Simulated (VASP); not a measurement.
Al4B3Sb, 8 atoms in the cell. It takes space group P-43m (No. 215, cubic). Conventional cell: a = 5.215 Å, b = 5.215 Å, c = 5.215 Å, α = 90.00°, β = 90.00°, γ = 90.00°. Al (site symmetry 3m) has 3 B at 2.15 Å and 1 Sb at 2.74 Å and 3 Al at 2.91 Å within 3.0 Å. B (site symmetry -42m) has 4 Al at 2.15 Å within 2.8 Å. Sb (site symmetry -43m) has 4 Al at 2.74 Å and 12 B at 3.69 Å within 3.7 Å. The cell was generated, and may not be a known phase.

* Program: VASP 6.6.1
* Task: single point
* Functional: PBE
* Potentials or basis: VASP PAW PBE potentials, release 64 (Al, B, Sb)
* Cutoff: 500 eV
* k mesh: 3 × 3 × 3
* Occupations: gaussian, width 0.2 eV
* Spin: no spin polarisation
* Dipole correction: no
* Further INCAR settings: ALGO = Normal; EDIFF = 1e-06; NBANDS = 23

Potentials or basis: VASP PAW PBE potentials, release 64 (Al, B, Sb).

Launch:

```bash
$ cat potpaw_PBE.64/Al/POTCAR potpaw_PBE.64/B/POTCAR potpaw_PBE.64/Sb/POTCAR > POTCAR
$ mpirun -np 1 vasp_std > vasp.out
```

Hardware: 1 thread of Intel Xeon 8481C, with other jobs on the host.

**Question.** Estimate the wall time of this run.

**Answer.** It took 29 s on 1 thread of Intel Xeon 8481C, on a shared host, peak memory 0.24 GiB. Counts: scf iterations 14, k points 4.
